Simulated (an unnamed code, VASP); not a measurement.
## One calculation of Ta2Ti, two programs

```xyz
6
Lattice="0.0000 3.6419 3.6419 3.6419 0.0000 3.6419 3.6419 3.6419 0.0000" Properties=species:S:1:pos:R:3 pbc="T T T"
Ti    0.0000    0.0000    0.0000
Ti    1.8210    1.8210    1.8210
Ta    4.5524    4.5524    4.5524
Ta    4.5524    2.7314    2.7314
Ta    2.7314    2.7314    4.5524
Ta    2.7314    4.5524    2.7314
```

Alike in both runs: task relaxation of cell and atoms; functional PBE; k mesh 4 × 4 × 4; occupations gaussian, width 0.1 eV; no spin polarisation.

|  | VASP | unnamed code |
| --- | --- | --- |
| version | VASP 6.6.1 | unnamed code |
| potentials or method | VASP PAW PBE potentials, release 64 (Ti_sv, Ta_pv), cutoff 600 eV | scalar-relativistic, plane waves, PAW |
| valence electrons in the cell | 68 | 76 |

```tsv
	VASP	unnamed code	unnamed code less VASP
gap on the k mesh at the Fermi level, each at its own relaxed structure (eV)	none	none	-
relaxed volume (Å³/atom)	19.12	19.10	-0.024
relaxed cell length with the largest relative difference (Å)	5.454	5.452	-0.0023
```

A gap of «none» marks a metal or a gap that the smearing closes. VASP's potentials hold 68 valence electrons a cell and the unnamed code's 76, so a difference there can come from the potentials and not from the codes.

The k mesh is coarse, so the values compare programs but aren't converged. Spin-orbit coupling is off throughout. Noted on VASP's run: the volume moved by over 15 %.

Run times:

|  | VASP | unnamed code |
| --- | --- | --- |
| wall time | not given | 24 s |
| run on | 1 core | 1 thread |
| processor | Intel Xeon Platinum 8488C (Sapphire Rapids) | AMD EPYC 7R43 (Zen 3) |
| launch command | `mpirun -np 1 vasp_std > vasp.out` | `dft run input.yaml --threads 1 --pin off --max-ram 2560MiB --backend cpu --events-out ev --progress --plain --runs-dir out` |

Each time is that of a single run on a host shared with other jobs, which can slow it. The unnamed code's time covers its whole relaxation, of 5 steps. The unnamed code was a development build.
